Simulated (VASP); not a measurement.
# PbS in VASP: electric field gradients with PBE

Aim: the electric field gradients of PbS with PBE.

All numbers are computed with VASP 6.6.1; they aren't measurements. Logs are shortened: lines on timing, memory, paths and dates and some standing lists are left out, and cuts for length are marked.

## (1) The cell of the first run

The cell holds a slab with vacuum, 4 atoms: a = 4.130 Å, b = 4.130 Å, c = 11.759 Å, α = 93.75°, β = 93.75°, γ = 89.21°.

## (2) Electric field gradients, PBE

File INCAR:

```
PREC = Accurate ; ENCUT = 400
EDIFF = 1E-8 ; ISMEAR = -1
SIGMA = 0.01 ; LREAL = F
LASPH = T ; NELM = 120
ALGO = Normal ; ISIF = 2
LWAVE = F ; LCHARG = F
GGA = PE ; LEFG = T
NBANDS = 28 ; GGA_COMPAT = F
```

File KPOINTS:

```
regular mesh
0
Gamma
  8 8 3
```

File POSCAR:

```
PbS
1.0
    2.9405000000     -2.9000000000      0.0000000000
    2.9405000000      2.9000000000      0.0000000000
   -1.0800549142      0.0000000000     11.7092938464
Pb S
2 2
Direct
    0.7756000000      0.7756000000      0.6363800000
    0.2244000000      0.2244000000      0.3636200000
    0.2684000000      0.2684000000      0.5986000000
    0.7316000000      0.7316000000      0.4014000000
```

Potentials or basis: VASP PAW PBE potentials, release 64 (Pb_d, S).

On the command line:

```bash
> cat potpaw_PBE.64/Pb_d/POTCAR potpaw_PBE.64/S/POTCAR > POTCAR
> mpirun -np 1 vasp_std > vasp.out
```

OUTCAR:

```text
PREC = Accurate
   ENCUT = 400
   EDIFF = 1E-8
   ISMEAR = -1
   LREAL = F
   LASPH = T
   NELM = 120
   ISIF = 2
   GGA = PE

 ion  position               nearest neighbor table
   1  0.776  0.776  0.636-   4 2.75   3 2.93   3 2.93   3 2.97   3 2.98
   2  0.224  0.224  0.364-   3 2.75   4 2.93   4 2.93   4 2.97   4 2.98
   3  0.268  0.268  0.599-   2 2.75   1 2.93   1 2.93   1 2.97   1 2.98
   4  0.732  0.732  0.401-   1 2.75   2 2.93   2 2.93   2 2.97   2 2.98

  LATTYP: Found a base centered monoclinic cell.
 ALAT       =     5.8810000000
 B/A-ratio  =     0.9862268322
 C/A-ratio  =     1.9994898827
 COS(beta)  =    -0.0918492146

  Lattice vectors:

 A1 = (   2.9405000000,  -2.9000000000,   0.0000000000)
 A2 = (   2.9405000000,   2.9000000000,   0.0000000000)
 A3 = (  -1.0800549142,   0.0000000000,  11.7092938464)

Analysis of symmetry for initial positions (statically):
=====================================================================
 Subroutine PRICEL returns:
 Original cell was already a primitive cell.

 Routine SETGRP: Setting up the symmetry group for a
 base centered monoclinic supercell.

 Subroutine GETGRP returns: Found  4 space group operations
 (whereof  4 operations were pure point group operations)
 out of a pool of  4 trial point group operations.

The static configuration has the point symmetry C_2h.

Analysis of symmetry for dynamics (positions and initial velocities):
=====================================================================
 Subroutine PRICEL returns:
 Original cell was already a primitive cell.

 Routine SETGRP: Setting up the symmetry group for a
 base centered monoclinic supercell.

 Subroutine GETGRP returns: Found  4 space group operations
 (whereof  4 operations were pure point group operations)
 out of a pool of  4 trial point group operations.

The dynamic configuration has the point symmetry C_2h.

 Subroutine INISYM returns: Found  4 space group operations
 (whereof  4 operations are pure point group operations),
 and found     1 'primitive' translations

----------------------------------------------------------------------------------------

                                     Primitive cell

  volume of cell :     199.7008

  direct lattice vectors                    reciprocal lattice vectors
     2.940500000 -2.900000000  0.000000000     0.170039109 -0.172413793  0.015684257
     2.940500000  2.900000000  0.000000000     0.170039109  0.172413793  0.015684257
    -1.080054914  0.000000000 11.709293846     0.000000000  0.000000000  0.085402247

  length of vectors
     4.129956447  4.129956447 11.759000000     0.242663987  0.242663987  0.085402247

  position of ions in fractional coordinates (direct lattice)
     0.775600000  0.775600000  0.636380000
     0.224400000  0.224400000  0.363620000
     0.268400000  0.268400000  0.598600000
     0.731600000  0.731600000  0.401400000

  ion indices of the primitive-cell ions
   primitive index   ion index
                 1           1
                 2           2
                 3           3
                 4           4

----------------------------------------------------------------------------------------

 KPOINTS: regular mesh

Automatic generation of k-mesh.
 Grid dimensions read from file:
 generate k-points for:    8    8    3

 Generating k-lattice:

  Cartesian coordinates                     Fractional coordinates (reciprocal lattice)
     0.021254889 -0.021551724  0.001960532     0.125000000  0.000000000  0.000000000
     0.021254889  0.021551724  0.001960532     0.000000000  0.125000000  0.000000000
     0.000000000  0.000000000  0.028467416     0.000000000  0.000000000  0.333333333

  Length of vectors
     0.030332998  0.030332998  0.028467416

  Shift w.r.t. Gamma in fractional coordinates (k-lattice)
     0.000000000  0.000000000  0.000000000

 Subroutine IBZKPT returns following result:
 ===========================================

 Found     57 irreducible k-points:

 Following reciprocal coordinates:
            Coordinates               Weight
  0.000000  0.000000  0.000000      1.000000
  0.125000 -0.000000  0.000000      4.000000
  0.250000 -0.000000  0.000000      4.000000
  0.375000  0.000000  0.000000      4.000000
  0.500000 -0.000000  0.000000      2.000000
  0.125000  0.125000  0.000000      2.000000
[... 16 lines left out ...]
  0.125000 -0.000000  0.333333      4.000000
  0.250000 -0.000000  0.333333      4.000000
 [... further k-points ...]
   k-points           NKPTS =     57   k-points in BZ     NKDIM =     57   number of bands    NBANDS=     28
   number of dos      NEDOS =    301   number of ions     NIONS =      4
   total plane-waves  NPLWV =  62720
   dimension x,y,z NGX =    28 NGY =   28 NGZ =   80
   dimension x,y,z NGXF=    56 NGYF=   56 NGZF=  160
   ions per type =               2   2
   NGX,Y,Z   is equivalent  to a cutoff of  11.27, 11.27, 11.31 a.u.
   NGXF,Y,Z  is equivalent  to a cutoff of  22.54, 22.54, 22.62 a.u.
 SYSTEM =  unknown system
   PREC   = accura    normal or accurate (medium, high low for compatibility)
   ISTART =      0    job   : 0-new  1-cont  2-samecut
   ICHARG =      2    charge: 1-file 2-atom 10-const
   ISPIN  =      1    spin polarized calculation?
   LNONCOLLINEAR =      F non collinear calculations
   LSORBIT =      F    spin-orbit coupling
   LASPH  =      T    aspherical Exc in radial PAW
   ENCUT  =  400.0 eV  29.40 Ry    5.42 a.u.   6.73  6.73 19.18*2*pi/ulx,y,z
   NELM   =    120;   NELMIN=  2; NELMDL= -5     # of ELM steps
   EDIFF  = 0.1E-07   stopping-criterion for ELM
   LREAL  =      F    real-space projection
   EDIFFG = 0.1E-06   stopping-criterion for IOM
   NSW    =      0    number of steps for IOM
   IBRION =     -1    ionic relax: 0-MD 1-quasi-New 2-CG
   NFREE  =      0    steps in history (QN), initial steepest desc. (CG)
   ISIF   =      2    stress and relaxation
   ISYM   =      2    0-nonsym 1-usesym 2-fastsym
   POTIM  = 0.5000    time-step for ionic-motion
   TEBEG  =    0.0;   TEEND  =   0.0 temperature during run
   PSTRESS=    0.0 pullay stress
   NELECT =      40.0000    total number of electrons
   NUPDOWN=      -1.0000    fix difference up-down
   EMIN   =  10.00;   EMAX   =-10.00  energy-range for DOS
   EFERMI =   0.00;   METHOD = LEGACY
   ISMEAR =    -1;   SIGMA  =   0.01  broadening in eV -4-tet -1-fermi 0-gaus
   EFERMI_NEDOS =   21; number of points for ismear=-14 and -15
   IALGO  =     38    algorithm
   IMIX   =      4    mixing-type and parameters
     AMIX     =   0.40;   BMIX     =  1.00
     AMIX_MAG =   1.60;   BMIX_MAG =  1.00
  volume/ion in A,a.u.               =      49.93       336.91
  Fermi-wavevector in a.u.,A,eV,Ry     =   0.957859  1.810091 12.483259  0.917494
  Thomas-Fermi vector in A             =   2.086915
   LORBIT       =      0    0 simple, 1 ext, 2 COOP (PROOUT), +10 PAW based schemes
   GGA     = PE    functional components
   LHFCALC =     F    Hartree Fock is set to
   AEXX    =    0.0000 exact exchange contribution
   IVDW    =     0    specifies the selected vdW correction
   LEPSILON=     F    determine dielectric tensor
   LRPA    =     F    only Hartree local field effects (RPA)
 non-spin polarized calculation
  energy-cutoff  :      400.00
  volume of cell :      199.70
 maximum number of plane-waves:      3663
   NGX = 13   NGY = 13   NGZ = 39

 number of electron      40.0000009 magnetization

 Free energy of the ion-electron system (eV)
  ---------------------------------------------------
  ext. energy  EPLUGINS =         0.00000000
  ---------------------------------------------------
  free energy    TOTEN  =       -17.18325362 eV

  energy without entropy =      -17.18325362  energy(sigma->0) =      -17.18325362

 E-fermi :   0.9815     XC(G=0):  -5.9166

 val. band max:        0.7276469936   @ k =   0.3750   0.0000   0.3333
 cond. band min:       1.9782541350   @ k =   0.0000   0.0000   0.3333
 fundamental gap:      1.2506071415
 Fermi energy:         0.9815062928

 k-point     1 :       0.0000    0.0000    0.0000
  band No.  band energies     occupation
      1     -15.6244      2.00000
      2     -15.5449      2.00000
      3     -15.5386      2.00000
      4     -15.5362      2.00000
      5     -15.5044      2.00000
      6     -15.4993      2.00000
[... 20 lines left out ...]
     27       7.0228      0.00000
[... 691 lines left out ...]
      6     -15.5074      2.00000
[... 20 lines left out ...]
     27       5.7369      0.00000
     28       7.1249      0.00000

 [... further k-points ...]
[... 5 lines left out ...]
  --------------------------------------------------------------------------------------
  -------------------------------------------------------------------------------------
  Total        0.6338060      1.7413808     -1.5073435      0.0000000      0.0000000     -0.0122597
  in kB        5.0849544     13.9709023    -12.0932472      0.0000000      0.0000000     -0.0983579
  external PRESSURE =       2.3208698 kB  Pullay stress =       0.0000000 kB

 VOLUME and BASIS-vectors are now :
 -----------------------------------------------------------------------------
  energy-cutoff  :      400.00
  volume of cell :      199.70
      direct lattice vectors                 reciprocal lattice vectors
     2.940500000 -2.900000000  0.000000000     0.170039109 -0.172413793  0.015684257
     2.940500000  2.900000000  0.000000000     0.170039109  0.172413793  0.015684257
    -1.080054914  0.000000000 11.709293846     0.000000000  0.000000000  0.085402247

 POSITION                                       TOTAL-FORCE (eV/Angst)
 -----------------------------------------------------------------------------------
      3.87398      0.00000      7.45156        -0.000791      0.000000     -0.410652
      0.92697      0.00000      4.25773         0.000791      0.000000      0.410652
      0.93194      0.00000      7.00918        -0.003779      0.000000     -0.064489
      3.86901      0.00000      4.70011         0.003779      0.000000      0.064489
 -----------------------------------------------------------------------------------
    total drift:                                0.000000      0.000000      0.000000

  FREE ENERGIE OF THE ION-ELECTRON SYSTEM (eV)
  ---------------------------------------------------
  free  energy   TOTEN  =       -17.1832536189 eV

  energy  without entropy=      -17.1832536189  energy(sigma->0) =      -17.18325362

 Electric field gradients (V/A^2)
---------------------------------------------------------------------
 ion       V_xx      V_yy      V_zz      V_xy      V_xz      V_yz
---------------------------------------------------------------------
   1      95.796    38.378  -134.174     0.000     0.412    -0.000
   2      95.796    38.378  -134.174     0.000     0.412     0.000
   3       0.288    -1.439     1.151     0.000     0.232     0.000
   4       0.288    -1.439     1.151     0.000     0.232     0.000
---------------------------------------------------------------------

 Electric field gradients after diagonalization (V/A^2)
 (convention: |V_zz| > |V_xx| > |V_yy|)
----------------------------------------------------------------------
 ion       V_xx      V_yy      V_zz     asymmetry (V_yy - V_xx)/ V_zz
----------------------------------------------------------------------
   1      95.797    38.378  -134.175       0.428
   2      95.797    38.378  -134.175       0.428
   3       1.210     0.230    -1.439       0.681
   4       1.210     0.230    -1.439       0.681
----------------------------------------------------------------------

           NMR quadrupolar parameters

 Cq : quadrupolar parameter    Cq=e*Q*V_zz/h
 eta: asymmetry parameters     (V_yy - V_xx)/ V_zz
 Q  : nuclear electric quadrupole moment in mb (millibarn)
----------------------------------------------------------------------
 ion       Cq(MHz)       eta       Q (mb)
----------------------------------------------------------------------
   1      -0.324       0.428       1.000
   2      -0.324       0.428       1.000
   3      -0.003       0.681       1.000
   4      -0.003       0.681       1.000
----------------------------------------------------------------------
```

Run time: 4.6 min. Hardware: 1 thread of Oxide Virtual Turin-like, shared host; peak memory 0.29 GiB.

What came out:

* Free energy: -17.1833 eV
* Largest force: 0.411 eV/Å
* Band gap on the k mesh: 1.25 eV (least direct gap 1.27 eV)
* Largest electric field gradient by atom: Pb -134.2; S -1.4 V/Å²

Forces in eV/Å, atoms in the order of the input:
```
Pb  -0.001  0.000 -0.411
Pb   0.001  0.000  0.411
S   -0.004  0.000 -0.064
S    0.004  0.000  0.064
```

Electric field gradients, principal values (V/Å²):
```
atom   least  middle  greatest (by size)
1 Pb  38.378  95.797            -134.175
2 Pb  38.378  95.797            -134.175
 3 S   0.230   1.210              -1.439
 4 S   0.230   1.210              -1.439
```

Caveat: there is no dipole correction, which matters where the two faces differ; without QUAD_EFG the Cq values of the log hold for a quadrupole moment of 1 mb, not for the nuclei; spin-orbit coupling is left out, which moves the levels of the heavy elements.
